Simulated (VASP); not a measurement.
# Ir (Fm-3m) in VASP: single point with r2SCAN

Aim: the single point of Ir with r2SCAN.

Everything below comes from runs of VASP 6.6.1. Logs are shortened: lines on timing, memory, paths and dates and some standing lists are left out, and cuts for length are marked.

## Step 1: The cell of the first run

It takes space group Fm-3m (No. 225, cubic). Conventional cell: a = 3.854 Å, b = 3.854 Å, c = 3.854 Å, α = 90.00°, β = 90.00°, γ = 90.00°. Ir (site symmetry m-3m) has 12 Ir at 2.73 Å within 3.6 Å.

## Step 2: Single point, r2SCAN

POSCAR reads:

```
Ir
1.0
    0.0000000000      1.9269646700      1.9269646700
    1.9269646700      0.0000000000      1.9269646700
    1.9269646700      1.9269646700      0.0000000000
Ir
1
Direct
    0.0000000000      0.0000000000      0.0000000000
```

INCAR.step1 reads:

```
PREC = Accurate ; ENCUT = 620
ISMEAR = 0 ; SIGMA = 0.1
LREAL = F ; LASPH = T
NELM = 120 ; NBANDS = 14
GGA = PE ; ALGO = Normal
EDIFF = 1E-5 ; LWAVE = T
LCHARG = F ; GGA_COMPAT = F
```

INCAR.step2 reads:

```
PREC = Accurate ; ENCUT = 620
EDIFF = 1E-6 ; ISMEAR = 0
SIGMA = 0.1 ; LREAL = F
LASPH = T ; NELM = 120
ALGO = Normal ; ISIF = 2
LWAVE = F ; LCHARG = T
METAGGA = R2SCAN ; LMIXTAU = T
LELF = T ; LVHAR = T
NBANDS = 14 ; ISTART = 1
GGA_COMPAT = F
```

KPOINTS reads:

```
regular mesh
0
Gamma
  8 8 8
```

Potentials or basis: VASP PAW PBE potentials, release 64 (Ir_sv_GW).

The run is started by

```sh
$ cat potpaw_PBE.64/Ir_sv_GW/POTCAR > POTCAR
$ cp INCAR.step1 INCAR
$ mpirun -np 1 vasp_std > vasp.out
$ cp INCAR.step2 INCAR
$ mpirun -np 1 vasp_std > vasp.out
```

OUTCAR:

```text
PREC = Accurate
   ENCUT = 620
   EDIFF = 1E-6
   ISMEAR = 0
   LREAL = F
   LASPH = T
   NELM = 120
   ISIF = 2
   METAGGA = R2SCAN
   ISTART = 1

 ion  position               nearest neighbor table
   1  0.000  0.000  0.000-

  LATTYP: Found a face centered cubic cell.
 ALAT       =     3.8539293400

  Lattice vectors:

 A1 = (   0.0000000000,   1.9269646700,   1.9269646700)
 A2 = (   1.9269646700,   0.0000000000,   1.9269646700)
 A3 = (   1.9269646700,   1.9269646700,   0.0000000000)

Analysis of symmetry for initial positions (statically):
=====================================================================
 Subroutine PRICEL returns:
 Original cell was already a primitive cell.

 Routine SETGRP: Setting up the symmetry group for a
 face centered cubic supercell.

 Subroutine GETGRP returns: Found 48 space group operations
 (whereof 48 operations were pure point group operations)
 out of a pool of 48 trial point group operations.

The static configuration has the point symmetry O_h .

Analysis of symmetry for dynamics (positions and initial velocities):
=====================================================================
 Subroutine PRICEL returns:
 Original cell was already a primitive cell.

 Routine SETGRP: Setting up the symmetry group for a
 face centered cubic supercell.

 Subroutine GETGRP returns: Found 48 space group operations
 (whereof 48 operations were pure point group operations)
 out of a pool of 48 trial point group operations.

The dynamic configuration has the point symmetry O_h .

 Subroutine INISYM returns: Found 48 space group operations
 (whereof 48 operations are pure point group operations),
 and found     1 'primitive' translations

----------------------------------------------------------------------------------------

                                     Primitive cell

  volume of cell :      14.3104

  direct lattice vectors                    reciprocal lattice vectors
     0.000000000  1.926964670  1.926964670    -0.259475437  0.259475437  0.259475437
     1.926964670  0.000000000  1.926964670     0.259475437 -0.259475437  0.259475437
     1.926964670  1.926964670  0.000000000     0.259475437  0.259475437 -0.259475437

  length of vectors
     2.725139571  2.725139571  2.725139571     0.449424640  0.449424640  0.449424640

  position of ions in fractional coordinates (direct lattice)
     0.000000000  0.000000000  0.000000000

  ion indices of the primitive-cell ions
   primitive index   ion index
                 1           1

----------------------------------------------------------------------------------------

 KPOINTS: regular mesh

Automatic generation of k-mesh.
 Grid dimensions read from file:
 generate k-points for:    8    8    8

 Generating k-lattice:

  Cartesian coordinates                     Fractional coordinates (reciprocal lattice)
    -0.032434430  0.032434430  0.032434430     0.125000000  0.000000000  0.000000000
     0.032434430 -0.032434430  0.032434430     0.000000000  0.125000000  0.000000000
     0.032434430  0.032434430 -0.032434430     0.000000000  0.000000000  0.125000000

  Length of vectors
     0.056178080  0.056178080  0.056178080

  Shift w.r.t. Gamma in fractional coordinates (k-lattice)
     0.000000000  0.000000000  0.000000000

 Subroutine IBZKPT returns following result:
 ===========================================

 Found     29 irreducible k-points:

 Following reciprocal coordinates:
            Coordinates               Weight
  0.000000  0.000000  0.000000      1.000000
  0.125000  0.000000  0.000000      8.000000
  0.250000  0.000000  0.000000      8.000000
  0.375000  0.000000  0.000000      8.000000
  0.500000  0.000000  0.000000      4.000000
  0.125000  0.125000  0.000000      6.000000
[... 16 lines left out ...]
  0.500000  0.250000  0.125000     48.000000
 -0.375000  0.250000  0.125000     24.000000
 [... further k-points ...]
   k-points           NKPTS =     29   k-points in BZ     NKDIM =     29   number of bands    NBANDS=     14
   number of dos      NEDOS =    301   number of ions     NIONS =      1
   total plane-waves  NPLWV =  13824
   dimension x,y,z NGX =    24 NGY =   24 NGZ =   24
   dimension x,y,z NGXF=    48 NGYF=   48 NGZF=   48
   ions per type =               1
   NGX,Y,Z   is equivalent  to a cutoff of  14.64, 14.64, 14.64 a.u.
   NGXF,Y,Z  is equivalent  to a cutoff of  29.28, 29.28, 29.28 a.u.
 SYSTEM =  unknown system
   PREC   = accura    normal or accurate (medium, high low for compatibility)
   ISTART =      1    job   : 0-new  1-cont  2-samecut
   ICHARG =      0    charge: 1-file 2-atom 10-const
   ISPIN  =      1    spin polarized calculation?
   LNONCOLLINEAR =      F non collinear calculations
   LSORBIT =      F    spin-orbit coupling
   LASPH  =      T    aspherical Exc in radial PAW
   ENCUT  =  620.0 eV  45.57 Ry    6.75 a.u.   5.53  5.53  5.53*2*pi/ulx,y,z
   NELM   =    120;   NELMIN=  2; NELMDL=  0     # of ELM steps
   EDIFF  = 0.1E-05   stopping-criterion for ELM
   LREAL  =      F    real-space projection
   EDIFFG = 0.1E-04   stopping-criterion for IOM
   NSW    =      0    number of steps for IOM
   IBRION =     -1    ionic relax: 0-MD 1-quasi-New 2-CG
   NFREE  =      0    steps in history (QN), initial steepest desc. (CG)
   ISIF   =      2    stress and relaxation
   ISYM   =      2    0-nonsym 1-usesym 2-fastsym
   POTIM  = 0.5000    time-step for ionic-motion
   TEBEG  =    0.0;   TEEND  =   0.0 temperature during run
   PSTRESS=    0.0 pullay stress
   NELECT =      17.0000    total number of electrons
   NUPDOWN=      -1.0000    fix difference up-down
   EMIN   =  10.00;   EMAX   =-10.00  energy-range for DOS
   EFERMI =   0.00;   METHOD = LEGACY
   ISMEAR =     0;   SIGMA  =   0.10  broadening in eV -4-tet -1-fermi 0-gaus
   EFERMI_NEDOS =   21; number of points for ismear=-14 and -15
   IALGO  =     38    algorithm
   IMIX   =      4    mixing-type and parameters
     AMIX     =   0.40;   BMIX     =  1.00
     AMIX_MAG =   1.60;   BMIX_MAG =  1.00
  volume/ion in A,a.u.               =      14.31        96.57
  Fermi-wavevector in a.u.,A,eV,Ry     =   1.733833  3.276470 40.901543  3.006179
  Thomas-Fermi vector in A             =   2.807745
   LORBIT       =      0    0 simple, 1 ext, 2 COOP (PROOUT), +10 PAW based schemes
   METAGGA = R2SCAN    functional components
   LHFCALC =     F    Hartree Fock is set to
   AEXX    =    0.0000 exact exchange contribution
   IVDW    =     0    specifies the selected vdW correction
   LEPSILON=     F    determine dielectric tensor
   LRPA    =     F    only Hartree local field effects (RPA)
 non-spin polarized calculation
 Gauss-broadening in eV      SIGMA  =   0.10
  energy-cutoff  :      620.00
  volume of cell :       14.31
 maximum number of plane-waves:       531
 NGX is ok and might be reduce to    24

 number of electron      17.0000000 magnetization

 Free energy of the ion-electron system (eV)
  ---------------------------------------------------
  ext. energy  EPLUGINS =         0.00000000
  ---------------------------------------------------
  free energy    TOTEN  =       -52.83962328 eV

  energy without entropy =      -52.83282196  energy(sigma->0) =      -52.83622262

 E-fermi :  12.5109     XC(G=0): -15.8110

 val. band max:       12.4584021054   @ k =  -0.3750   0.1250   0.0000
 cond. band min:      12.5443568267   @ k =  -0.3750   0.2500   0.0000
 fundamental gap:      0.0859547212
 Fermi energy:        12.5108905817

 k-point     1 :       0.0000    0.0000    0.0000
  band No.  band energies     occupation
      1     -82.5726      2.00000
      2     -38.3792      2.00000
      3     -38.3792      2.00000
      4     -38.3792      2.00000
      5       1.0643      2.00000
      6       8.5220      2.00000
      7       8.5220      2.00000
      8       8.5220      2.00000
      9      11.1714      2.00000
     10      11.1714      2.00000
     11      26.7213      0.00000
     12      32.4758      0.00000
     13      32.4758      0.00000
     14      32.4758      0.00000

 k-point     2 :       0.1250    0.0000    0.0000
  band No.  band energies     occupation
      1     -82.5619      2.00000
      2     -38.5019      2.00000
      3     -38.3960      2.00000
      4     -38.3960      2.00000
      5       1.7611      2.00000
      6       8.1875      2.00000
      7       8.7893      2.00000
      8       8.7893      2.00000
      9      11.0275      2.00000
     10      11.0275      2.00000
     11      27.8620      0.00000
     12      30.1354      0.00000
     13      33.6401      0.00000
     14      33.6401      0.00000

 k-point     3 :       0.2500    0.0000    0.0000
  band No.  band energies     occupation
      1     -82.5369      2.00000
      2     -38.7929      2.00000
      3     -38.4364      2.00000
      4     -38.4364      2.00000
      5       3.3465      2.00000
      6       7.9918      2.00000
      7       8.9472      2.00000
      8       8.9472      2.00000
      9      11.3839      2.00000
     10      11.3839      2.00000
     11      26.6709      0.00000
     12      29.3836      0.00000
     13      36.6071      0.00000
     14      36.6071      0.00000

 k-point     4 :       0.3750    0.0000    0.0000
  band No.  band energies     occupation
      1     -82.5116      2.00000
      2     -39.0758      2.00000
      3     -38.4764      2.00000
      4     -38.4764      2.00000
      5       4.1462      2.00000
      6       8.5690      2.00000
      7       8.5690      2.00000
      8       9.7697      2.00000
      9      12.6458      0.05642
     10      12.6458      0.05641
     11      22.7858      0.00000
     12      27.4290      0.00000
     13      34.1476      0.00000
     14      34.1477      0.00000

 k-point     5 :       0.5000    0.0000    0.0000
  band No.  band energies     occupation
      1     -82.5014      2.00000
      2     -39.1906      2.00000
      3     -38.4930      2.00000
      4     -38.4930      2.00000
      5       4.1671      2.00000
      6       8.3659      2.00000
      7       8.3659      2.00000
      8      11.7763      2.00000
      9      13.3656      0.00000
     10      13.3656      0.00000
     11      20.0261      0.00000
[... 276 lines left out ...]
 k-point    22 :       0.3750    0.2500    0.1250
  band No.  band energies     occupation
      1     -82.5181      2.00000
      2     -38.8633      2.00000
      3     -38.5877      2.00000
      4     -38.4878      2.00000
      5       4.7919      2.00000
      6       6.8109      2.00000
      7       8.3810      2.00000
      8      10.5721      2.00000
      9      10.5789      2.00000
     10      13.2440      0.00000
     11      27.2809      0.00000
     12      29.9317      0.00000
     13      31.4467      0.00000
     14      33.2489      0.00000

 k-point    23 :       0.5000    0.2500    0.1250
  band No.  band energies     occupation
      1     -82.4980      2.00000
      2     -39.0161      2.00000
      3     -38.6783      2.00000
      4     -38.5358      2.00000
      5       5.6690      2.00000
      6       7.3592      2.00000
      7       7.7621      2.00000
      8      10.1166      2.00000
      9      12.3039      1.99658
     10      15.4184      0.00000
     11      23.0890      0.00000
     12      28.3755      0.00000
     13      29.6394      0.00000
     14      34.2981      0.00000

 k-point    24 :      -0.3750    0.2500    0.1250
  band No.  band energies     occupation
      1     -82.4897      2.00000
      2     -39.0817      2.00000
      3     -38.7068      2.00000
      4     -38.5617      2.00000
      5       5.6844      2.00000
      6       7.1072      2.00000
      7       8.7884      2.00000
      8       9.7863      2.00000
      9      13.0530      0.00000
     10      17.8122      0.00000
     11      19.3973      0.00000
     12      28.5855      0.00000
     13      28.7784      0.00000
     14      32.5406      0.00000

 [... further k-points ...]
[... 5 lines left out ...]
  --------------------------------------------------------------------------------------
  -------------------------------------------------------------------------------------
  Total       -0.2126367     -0.2126367     -0.2126367      0.0000000      0.0000000      0.0000000
  in kB      -23.8066116    -23.8066116    -23.8066116      0.0000000      0.0000000      0.0000000
  external PRESSURE =     -23.8066116 kB  Pullay stress =       0.0000000 kB

 VOLUME and BASIS-vectors are now :
 -----------------------------------------------------------------------------
  energy-cutoff  :      620.00
  volume of cell :       14.31
      direct lattice vectors                 reciprocal lattice vectors
     0.000000000  1.926964670  1.926964670    -0.259475437  0.259475437  0.259475437
     1.926964670  0.000000000  1.926964670     0.259475437 -0.259475437  0.259475437
     1.926964670  1.926964670  0.000000000     0.259475437  0.259475437 -0.259475437

 POSITION                                       TOTAL-FORCE (eV/Angst)
 -----------------------------------------------------------------------------------
      0.00000      0.00000      0.00000         0.000000     -0.000000      0.000000
 -----------------------------------------------------------------------------------
    total drift:                               -0.000000     -0.000000     -0.000000

  FREE ENERGIE OF THE ION-ELECTRON SYSTEM (eV)
  ---------------------------------------------------
  free  energy   TOTEN  =       -52.8396232793 eV

  energy  without entropy=      -52.8328219639  energy(sigma->0) =      -52.83622262
```

It took 33 s on 1 thread of AMD EPYC 7R13 (Zen 3), shared host; peak memory 0.12 GiB.

Results:

```
Free energy            : -52.8396 eV
Pressure               : -2.4 GPa
Band gap on the k mesh : zero (an odd number of electrons rules out a gap without spin polarisation)
```

Levels at points of the mesh, in eV from the Fermi level:
| k point | band 5 | band 6 | band 7 | band 8 | band 9 | band 10 | band 11 | band 12 |
| --- | --- | --- | --- | --- | --- | --- | --- | --- |
| (0.00, 0.00, 0.00) | -11.45 | -3.99 | -3.99 | -3.99 | -1.34 | -1.34 | 14.21 | 19.96 |
| (0.50, 0.00, 0.00) | -8.34 | -4.14 | -4.14 | -0.73 | 0.85 | 0.85 | 7.52 | 13.98 |
| (0.50, 0.50, 0.00) | -8.13 | -7.55 | 0.75 | 1.49 | 1.49 | 1.68 | 10.90 | 11.94 |

Caveat: the PAW data sets were made with another functional, which shifts forces and pressure a little; spin-orbit coupling is left out, which moves the levels of the heavy elements.

The gap in the log of VASP goes by the Fermi energy; the results here count the filled bands.